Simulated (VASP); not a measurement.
# H (P6_3/mmc) in VASP: further runs

The runs below take H through single point, with PBE.

Everything below comes from runs of VASP 6.6.1. Logs are shortened: lines on timing, memory, paths and dates and some standing lists are left out, and cuts for length are marked.

## Step 1: The cell of the first run

Symmetry: P6_3/mmc, No. 194, hexagonal system. Conventional cell: a = 5.965 Å, b = 5.965 Å, c = 4.209 Å, α = 90.00°, β = 90.00°, γ = 120.00°. H (site symmetry -6m2) has 8 H at 4.04 to 4.21 Å within 5.3 Å.

## Step 2: Single point, PBE, collinear spin

File INCAR:

```
SYSTEM = H
PREC = Accurate
ENCUT = 520
EDIFF = 1E-7
ISMEAR = 0
SIGMA = 0.05
LREAL = .FALSE.
LASPH = .TRUE.
NELM = 150
ALGO = Normal
ISIF = 2
LWAVE = .FALSE.
LCHARG = .FALSE.
ISPIN = 2
MAGMOM = 1.05 1.05
LORBIT = 11
GGA = PE
NBANDS = 12
```

File KPOINTS:

```
regular mesh
0
G
  6 6 6
  0 0 0
```

File POSCAR:

```
H
1.0
    5.9645000000      0.0000000000      0.0000000000
   -2.9822500000      5.1654085209      0.0000000000
    0.0000000000      0.0000000000      4.2092000000
H
2
Direct
    0.3333333333      0.6666666667      0.2500000000
    0.6666666667      0.3333333333      0.7500000000
```

Potentials or basis: VASP PAW PBE potentials, release 64 (H).

Started as:

```sh
$ cat potpaw_PBE.64/H/POTCAR > POTCAR
$ mpirun -np 1 vasp_std > vasp.out
```

OUTCAR:

```text
SYSTEM = H
   PREC = Accurate
   ENCUT = 520
   EDIFF = 1E-7
   ISMEAR = 0
   LREAL = .FALSE.
   LASPH = .TRUE.
   NELM = 150
   ISIF = 2
   ISPIN = 2
   LORBIT = 11
   GGA = PE

 ion  position               nearest neighbor table
   1  0.333  0.667  0.250-
   2  0.667  0.333  0.750-

  LATTYP: Found a hexagonal cell.
 ALAT       =     5.9645000000
 C/A-ratio  =     0.7057087769

  Lattice vectors:

 A1 = (   5.9645000000,   0.0000000000,   0.0000000000)
 A2 = (  -2.9822500000,   5.1654085209,   0.0000000000)
 A3 = (   0.0000000000,   0.0000000000,   4.2092000000)

Analysis of symmetry for initial positions (statically):
=====================================================================
 Subroutine PRICEL returns:
 Original cell was already a primitive cell.

 Routine SETGRP: Setting up the symmetry group for a
 hexagonal supercell.

 Subroutine GETGRP returns: Found 24 space group operations
 (whereof 12 operations were pure point group operations)
 out of a pool of 24 trial point group operations.

The static configuration has the point symmetry D_3d.
 The point group associated with its full space group is D_6h.

Analysis of symmetry for dynamics (positions and initial velocities):
=====================================================================
 Subroutine PRICEL returns:
 Original cell was already a primitive cell.

 Routine SETGRP: Setting up the symmetry group for a
 hexagonal supercell.

 Subroutine GETGRP returns: Found 24 space group operations
 (whereof 12 operations were pure point group operations)
 out of a pool of 24 trial point group operations.

The dynamic configuration has the point symmetry D_3d.
 The point group associated with its full space group is D_6h.

Analysis of structural, dynamic, and magnetic symmetry:
=====================================================================
 Subroutine PRICEL returns:
 Original cell was already a primitive cell.

 Routine SETGRP: Setting up the symmetry group for a
 hexagonal supercell.

 Subroutine GETGRP returns: Found 24 space group operations
 (whereof 12 operations were pure point group operations)
 out of a pool of 24 trial point group operations.

The overall configuration has the point symmetry D_3d.
 The point group associated with its full space group is D_6h.

 Subroutine INISYM returns: Found 24 space group operations
 (whereof 12 operations are pure point group operations),
 and found     1 'primitive' translations

----------------------------------------------------------------------------------------

                                     Primitive cell

  volume of cell :     129.6816

  direct lattice vectors                    reciprocal lattice vectors
     5.964500000  0.000000000  0.000000000     0.167658647  0.096797765  0.000000000
    -2.982250000  5.165408521  0.000000000     0.000000000  0.193595530  0.000000000
     0.000000000  0.000000000  4.209200000     0.000000000  0.000000000  0.237574836

  length of vectors
     5.964500000  5.964500000  4.209200000     0.193595530  0.193595530  0.237574836

  position of ions in fractional coordinates (direct lattice)
     0.333333333  0.666666667  0.250000000
     0.666666667  0.333333333  0.750000000

  ion indices of the primitive-cell ions
   primitive index   ion index
                 1           1
                 2           2

----------------------------------------------------------------------------------------

 KPOINTS: regular mesh

Automatic generation of k-mesh.
 Grid dimensions read from file:
 generate k-points for:    6    6    6

 Generating k-lattice:

  Cartesian coordinates                     Fractional coordinates (reciprocal lattice)
     0.027943108  0.016132961  0.000000000     0.166666667  0.000000000  0.000000000
     0.000000000  0.032265922  0.000000000     0.000000000  0.166666667  0.000000000
     0.000000000  0.000000000  0.039595806     0.000000000  0.000000000  0.166666667

  Length of vectors
     0.032265922  0.032265922  0.039595806

[... 38 lines left out ...]
   dimension x,y,z NGX =    48 NGY =   48 NGZ =   32
   dimension x,y,z NGXF=    96 NGYF=   96 NGZF=   64
   ions per type =               2
   NGX,Y,Z   is equivalent  to a cutoff of  13.38, 13.38, 12.64 a.u.
   NGXF,Y,Z  is equivalent  to a cutoff of  26.76, 26.76, 25.28 a.u.
 SYSTEM =  H
   PREC   = accura    normal or accurate (medium, high low for compatibility)
   ISTART =      0    job   : 0-new  1-cont  2-samecut
   ICHARG =      2    charge: 1-file 2-atom 10-const
   ISPIN  =      2    spin polarized calculation?
   LNONCOLLINEAR =      F non collinear calculations
   LSORBIT =      F    spin-orbit coupling
   LASPH  =      T    aspherical Exc in radial PAW
   ENCUT  =  520.0 eV  38.22 Ry    6.18 a.u.  11.09 11.09  7.83*2*pi/ulx,y,z
   NELM   =    150;   NELMIN=  2; NELMDL= -5     # of ELM steps
   EDIFF  = 0.1E-06   stopping-criterion for ELM
   LREAL  =      F    real-space projection
   EDIFFG = 0.1E-05   stopping-criterion for IOM
   NSW    =      0    number of steps for IOM
   IBRION =     -1    ionic relax: 0-MD 1-quasi-New 2-CG
   NFREE  =      0    steps in history (QN), initial steepest desc. (CG)
   ISIF   =      2    stress and relaxation
   ISYM   =      2    0-nonsym 1-usesym 2-fastsym
   POTIM  = 0.5000    time-step for ionic-motion
   TEBEG  =    0.0;   TEEND  =   0.0 temperature during run
   PSTRESS=    0.0 pullay stress
   NELECT =       2.0000    total number of electrons
   NUPDOWN=      -1.0000    fix difference up-down
   EMIN   =  10.00;   EMAX   =-10.00  energy-range for DOS
   EFERMI =   0.00;   METHOD = LEGACY
   ISMEAR =     0;   SIGMA  =   0.05  broadening in eV -4-tet -1-fermi 0-gaus
   EFERMI_NEDOS =   21; number of points for ismear=-14 and -15
   IALGO  =     38    algorithm
   IMIX   =      4    mixing-type and parameters
     AMIX     =   0.40;   BMIX     =  1.00
     AMIX_MAG =   1.60;   BMIX_MAG =  1.00
  volume/ion in A,a.u.               =      64.84       437.57
  Fermi-wavevector in a.u.,A,eV,Ry     =   0.407498  0.770059  2.259309  0.166055
  Thomas-Fermi vector in A             =   1.361183
   LORBIT       =     11    0 simple, 1 ext, 2 COOP (PROOUT), +10 PAW based schemes
   GGA     = PE    functional components
   LHFCALC =     F    Hartree Fock is set to
   AEXX    =    0.0000 exact exchange contribution
   IVDW    =     0    specifies the selected vdW correction
   LEPSILON=     F    determine dielectric tensor
   LRPA    =     F    only Hartree local field effects (RPA)
 spin polarized calculation
 Gauss-broadening in eV      SIGMA  =   0.05
  energy-cutoff  :      520.00
  volume of cell :      129.68
 maximum number of plane-waves:      3516
 NGX is ok and might be reduce to    48

 number of electron       1.9999999 magnetization       1.9999999

 Free energy of the ion-electron system (eV)
  ---------------------------------------------------
  ext. energy  EPLUGINS =         0.00000000
  ---------------------------------------------------
  free energy    TOTEN  =        -2.24130593 eV

  energy without entropy =       -2.24130593  energy(sigma->0) =       -2.24130593

 E-fermi :  -6.6848     XC(G=0):   0.1781

 val. band max:       -6.9450895398   @ k =   0.0000   0.0000   0.0000
 cond. band min:      -0.1445263633   @ k =   0.3333   0.3333   0.0000
 fundamental gap:      6.8005631765
 Fermi energy:        -6.6847981653

 spin component 1

 k-point     1 :       0.0000    0.0000    0.0000
  band No.  band energies     occupation
      1      -7.6596      1.00000
      2      -6.9451      1.00000
      3       0.6048      0.00000
      4       2.3557      0.00000
      5       2.3557      0.00000
      6       3.2406      0.00000
      7       3.2406      0.00000
      8       4.9305      0.00000
      9       5.4305      0.00000
     10       5.7572      0.00000
     11       8.3721      0.00000
     12      10.0507      0.00000
[... 333 lines left out ...]
      1      -7.1174      1.00000
      2      -7.1174      1.00000
      3       0.9053      0.00000
      4       0.9053      0.00000
      5       3.1019      0.00000
      6       3.1019      0.00000
      7       3.5484      0.00000
      8       3.5484      0.00000
      9       5.6938      0.00000
     10       5.6938      0.00000
     11       7.5959      0.00000
     12       7.5959      0.00000

 [... further k-points ...]

 spin component 2

 k-point     1 :       0.0000    0.0000    0.0000
  band No.  band energies     occupation
      1       2.2133      0.00000
      2       7.0319      0.00000
      3       7.0321      0.00000
      4       8.3370      0.00000
      5       8.6932      0.00000
      6       8.6932      0.00000
      7       9.7477      0.00000
      8      10.6332      0.00000
      9      11.9205      0.00000
     10      15.4437      0.00000
     11      15.4437      0.00000
     12      15.6078      0.00000
[... 333 lines left out ...]
      1       4.7321      0.00000
      2       4.7321      0.00000
      3       7.1246      0.00000
      4       7.1246      0.00000
      5       8.5233      0.00000
      6       8.5233      0.00000
      7      10.1352      0.00000
      8      10.1352      0.00000
      9      12.6644      0.00000
     10      12.6644      0.00000
     11      13.1334      0.00000
     12      13.1334      0.00000

 [... further k-points ...]

------------------------ aborting loop because EDIFF is reached ----------------------------------------

  FORCE on cell =-STRESS in cart. coord.  units (eV):
  Direction    XX          YY          ZZ          XY          YZ          ZX
  --------------------------------------------------------------------------------------
  -------------------------------------------------------------------------------------
  Total       -0.0083170     -0.0083170     -0.0028520      0.0000000     -0.0000000      0.0000000
  in kB       -0.1027537     -0.1027537     -0.0352362      0.0000000     -0.0000000      0.0000000
  external PRESSURE =      -0.0802479 kB  Pullay stress =       0.0000000 kB

 VOLUME and BASIS-vectors are now :
 -----------------------------------------------------------------------------
  energy-cutoff  :      520.00
  volume of cell :      129.68
      direct lattice vectors                 reciprocal lattice vectors
     5.964500000  0.000000000  0.000000000     0.167658647  0.096797765  0.000000000
    -2.982250000  5.165408521  0.000000000     0.000000000  0.193595530  0.000000000
     0.000000000  0.000000000  4.209200000     0.000000000  0.000000000  0.237574836

 POSITION                                       TOTAL-FORCE (eV/Angst)
 -----------------------------------------------------------------------------------
     -0.00000      3.44361      1.05230        -0.000000     -0.000000      0.000000
      2.98225      1.72180      3.15690         0.000000      0.000000      0.000000
 -----------------------------------------------------------------------------------
    total drift:                                0.000000     -0.000000      0.000000

  FREE ENERGIE OF THE ION-ELECTRON SYSTEM (eV)
  ---------------------------------------------------
  free  energy   TOTEN  =        -2.2413059267 eV

  energy  without entropy=       -2.2413059267  energy(sigma->0) =       -2.24130593

 total charge

# of ion       s       p       d       tot
------------------------------------------
    1        0.380   0.000   0.000   0.380
    2        0.380   0.000   0.000   0.380
--------------------------------------------------
tot          0.760   0.000   0.000   0.760

 magnetization (x)

# of ion       s       p       d       tot
------------------------------------------
    1        0.380   0.000   0.000   0.380
    2        0.380   0.000   0.000   0.380
--------------------------------------------------
tot          0.760   0.000   0.000   0.760
```

Wall time 1.7 min (1 thread of AMD EPYC 9755, shared host); peak memory 0.28 GiB.

What came out:

* Free energy: -2.2413 eV
* Pressure: 0.0 GPa
* Band gap on the k mesh: 6.80 eV (least direct gap 7.15 eV)
* Net moment: 2.00 μB per cell
* Site moments: H +0.38 μB
* Valence electrons inside the program's atomic spheres: H 0.38

Caveat: the nearest neighbours stand farther apart than a usual bond. A k mesh can miss the band edges.

## Step 3: Single point, PBE, collinear spin

This run uses another cell than the first one, of 65.13 Å³/atom.

File INCAR:

```
ALGO = Normal
EDIFF = 1E-6
ENCUT = 520
GGA = PE
ISIF = 2
ISMEAR = 0
ISPIN = 2
LASPH = T
LCHARG = F
LORBIT = 11
LREAL = F
LWAVE = F
MAGMOM = 1.05 1.05
NBANDS = 12
NELM = 150
PREC = Accurate
SIGMA = 0.05
```

File KPOINTS:

```
k-points
0
Gamma
  6 6 6
```

File POSCAR:

```
H
1.0
    5.8315000000      0.0000000000      0.0000000000
   -2.9157500000      5.0502271422      0.0000000000
    0.0000000000      0.0000000000      4.4233000000
H
2
Direct
    0.3333333333      0.6666666667      0.2500000000
    0.6666666667      0.3333333333      0.7500000000
```

Potentials or basis: VASP PAW PBE potentials, release 64 (H).

Started as:

```sh
$ cat potpaw_PBE.64/H/POTCAR > POTCAR
$ mpirun -np 1 vasp_std > vasp.out
```

It took 99 s on 1 thread of AMD EPYC 9755, shared host; peak memory 0.29 GiB.

Results (log left out):

| Quantity | Value |
| --- | --- |
| Free energy | -2.2415 eV |
| Pressure | 0.0 GPa |
| Band gap on the k mesh | 6.83 eV (least direct gap 7.17 eV) |
| Net moment | 2.00 μB per cell |
| Site moments | H +0.38 μB |
| Valence electrons inside the program's atomic spheres | H 0.38 |

Levels at points of the mesh, in eV from the valence-band top:
Spin up:
| k point | band 1 | band 2 | band 3 | band 4 | band 5 | band 6 | band 7 |
| --- | --- | --- | --- | --- | --- | --- | --- |
| (0.00, 0.00, 0.00) | -0.73 | 0.00 | 7.53 | 9.49 | 9.49 | 10.38 | 10.38 |
| (0.50, 0.00, 0.00) | -0.47 | -0.24 | 6.95 | 8.44 | 8.75 | 11.05 | 12.13 |
| (0.00, 0.00, 0.50) | -0.25 | -0.25 | 7.84 | 7.84 | 11.13 | 11.13 | 11.13 |
| (0.50, 0.00, 0.50) | -0.22 | -0.22 | 7.72 | 7.72 | 9.66 | 9.66 | 10.30 |
Spin down:
```
           k point  band 1  band 2  band 3  band 4
(0.00, 0.00, 0.00)    9.10   14.19   14.19   15.32
(0.50, 0.00, 0.00)    9.83   11.52   13.38   14.58
(0.00, 0.00, 0.50)   11.00   11.00   16.07   16.07
(0.50, 0.00, 0.50)   11.73   11.73   13.32   13.32
```

Caveat: the nearest neighbours stand farther apart than a usual bond.
